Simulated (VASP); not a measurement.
The system is Ir.

```
Ir
1.0
    -1.52549    1.52549    1.52549
     1.52549   -1.52549    1.52549
     1.52549    1.52549   -1.52549
Ir
1
Direct
  0.00000 0.00000 0.00000
```

This isn't the form of Ir at room conditions, which is fcc.

| Quantity | Value |
| --- | --- |
| Program | VASP 6.6.1 |
| Task | relaxation of cell and atoms |
| Functional | r2SCAN |
| Potentials or basis | VASP PAW PBE potentials, release 64 (Ir) |
| Cutoff | 550 eV |
| k mesh | 10 × 10 × 10 |
| Occupations | gaussian, width 0.1 eV |
| Spin | no spin polarisation |

At the start: pressure 15.8 GPa; volume 14.20 Å³/atom.

Question: Where does the relaxation end?

Answer: Over 4 steps the energy falls by 28.8 meV/atom and the volume is 14.82 Å³/atom (+4.4 %); space group Im-3m (No. 229, to 0.1 Å) before and after.

The path:
```tsv
step	energy change (eV)	largest force (eV/Å)	pressure (GPa)	volume (Å³)
1	0.0000	0.0000	15.81	14.20
2	0.2833	0.0000	-34.59	17.28
3	-0.0286	0.0000	-0.99	14.86
4	-0.0288	0.0000	-0.08	14.82
```

Final structure:
```xyz
1
Lattice="-1.5473 1.5473 1.5473 1.5473 -1.5473 1.5473 1.5473 1.5473 -1.5473" Properties=species:S:1:pos:R:3 pbc="T T T"
Ir    0.0000    0.0000    0.0000
```

Caveat: the PAW data sets were made with another functional, which shifts forces and pressure a little.

Time and hardware: the r2SCAN cell relaxation behind this needed 2 min of wall time on one MPI rank of Intel Xeon 8481C. Launch command: `mpirun -np 1 vasp_std > vasp.out`. The host was shared with other jobs.
